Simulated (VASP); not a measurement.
Input of a VASP 6.6.1 run:

File INCAR:

```
SYSTEM = Ca
PREC = Accurate ; ENCUT = 500
EDIFF = 1E-7 ; ISMEAR = 0
SIGMA = 0.02 ; LREAL = .FALSE.
LASPH = .TRUE. ; NELM = 120
ALGO = Normal ; ISIF = 8
LWAVE = .FALSE. ; LCHARG = .FALSE.
IBRION = 2 ; NSW = 60
EDIFFG = -0.02 ; GGA_COMPAT = .FALSE.
NELMIN = 4
```

File KPOINTS:

```
Automatic mesh
0
G
  6 6 6
  0 0 0
```

The input POSCAR:

```
Ca
1.0
    0.0000000000      2.7942000000      2.7942000000
    2.7942000000      0.0000000000      2.7942000000
    2.7942000000      2.7942000000      0.0000000000
Ca
1
Direct
    0.0000000000      0.0000000000      0.0000000000
```

Potentials or basis: VASP PAW LDA potentials, release 64 (Ca_sv).

The run is started by

```console
$ cat potpaw_LDA.64/Ca_sv/POTCAR > POTCAR
$ mpirun -np 1 vasp_std > vasp.out
```

Problem. Estimate the band gap on the k mesh.

Solution. Zero (bands 5 and 6 overlap by 0.01 eV).

Problem. What does it give for the relaxed volume?

Solution. 37.85 Å³/atom.

Step by step:
| step | energy change (eV) | largest force (eV/Å) | pressure (GPa) | volume (Å³) |
| --- | --- | --- | --- | --- |
| 1 | 0.0000 | 0.0000 | -2.33 | 43.63 |
| 2 | -0.0411 | 0.0000 | -0.95 | 39.75 |
| 3 | -0.0469 | 0.0000 | -0.10 | 38.03 |
| 4 | -0.0469 | 0.0000 | 0.00 | 37.85 |

LDA usually gives volumes a few per cent too small. Zero-point motion and thermal expansion aren't in these numbers.

The LDA cell relaxation behind this took 19 s on one MPI rank of Intel Xeon 8481C. The host was shared with other jobs.
